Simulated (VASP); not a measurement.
# Sn: relaxation of cell and atoms with PBE

Sn:

```
Sn
1.0
    -2.91964    2.91964    1.59380
     2.91964   -2.91964    1.59380
     2.91964    2.91964   -1.59380
Sn
2
Direct
  0.00000 0.00000 0.00000
  0.75000 0.25000 0.50000
```

```json
{
 "Program": "VASP 6.6.1",
 "Task": "relaxation of cell and atoms",
 "Functional": "PBE",
 "Potentials or basis": "VASP PAW PBE potentials, release 64 (Sn_d)",
 "Cutoff": "600 eV",
 "k mesh": "8 × 8 × 8",
 "Occupations": "gaussian, width 0.1 eV",
 "Spin": "no spin polarisation",
 "Target pressure": "10.9 GPa",
 "Dipole correction": "no",
 "Further INCAR settings": "ALGO = Normal; EDIFF = 1e-06; IBRION = 2; EDIFFG = -0.05; NSW = 80; ISIF = 3"
}
```

The relaxed volume is 24.30 Å³/atom, the relaxed cell is a = 4.255 Å, b = 4.255 Å, c = 4.255 Å, α = 97.58°, β = 97.58°, γ = 137.39° and the space group after relaxing (to 0.1 Å) is I4_1/amd (No. 141). The energy change on relaxing (the run minimises the enthalpy) is +110.4 meV/atom. The ionic steps are 5. The pressure after relaxing is 10.9 GPa and the band gap on the k mesh is zero (bands 14 and 15 overlap by 4.29 eV).

Stress tensor (GPa, compression positive):
```
10.87  0.00  0.00
 0.00 10.87  0.00
 0.00  0.00 11.06
```

The path:
```csv
step,energy change (eV),largest force (eV/Å),pressure (GPa),volume (Å³)
1,0.0000,0.0000,2.35,54.34
2,0.7297,0.0000,23.60,43.72
3,0.2145,0.0000,10.72,48.69
4,0.2219,0.0000,10.98,48.58
5,0.2207,0.0000,10.93,48.60
```

Final structure:
```xyz
2
Lattice="-2.8034 2.8034 1.5459 2.8034 -2.8034 1.5459 2.8034 2.8034 -1.5459" Properties=species:S:1:pos:R:3 pbc="T T T"
Sn    0.0000    0.0000    0.0000
Sn    0.0000    2.8034    0.7730
```

Levels at points of the mesh, in eV from the Fermi level:
| k point | band 10 | band 11 | band 12 | band 13 | band 14 | band 15 | band 16 | band 17 | band 18 |
| --- | --- | --- | --- | --- | --- | --- | --- | --- | --- |
| (0.00, 0.00, 0.00) | -21.15 | -11.98 | -3.11 | -2.21 | -2.21 | 2.88 | 6.94 | 6.94 | 7.48 |
| (0.50, 0.00, 0.00) | -21.24 | -7.22 | -5.83 | -2.15 | -1.89 | -1.38 | 2.14 | 3.18 | 5.31 |
| (0.50, 0.50, 0.00) | -21.32 | -9.47 | -9.47 | 0.68 | 0.68 | 1.94 | 1.94 | 6.31 | 6.31 |
| (0.50, 0.50, 0.50) | -21.40 | -7.76 | -7.76 | -5.44 | -5.44 | 5.21 | 5.21 | 10.75 | 10.75 |

Wall time 4.8 min on 1 thread of Intel Xeon 8259CL, with other jobs on the host, peak memory 0.25 GiB.

Caveat: the cell is relaxed towards a set pressure, so the run minimises the enthalpy, not the energy; spin-orbit coupling is left out, which moves the levels of the heavy elements.
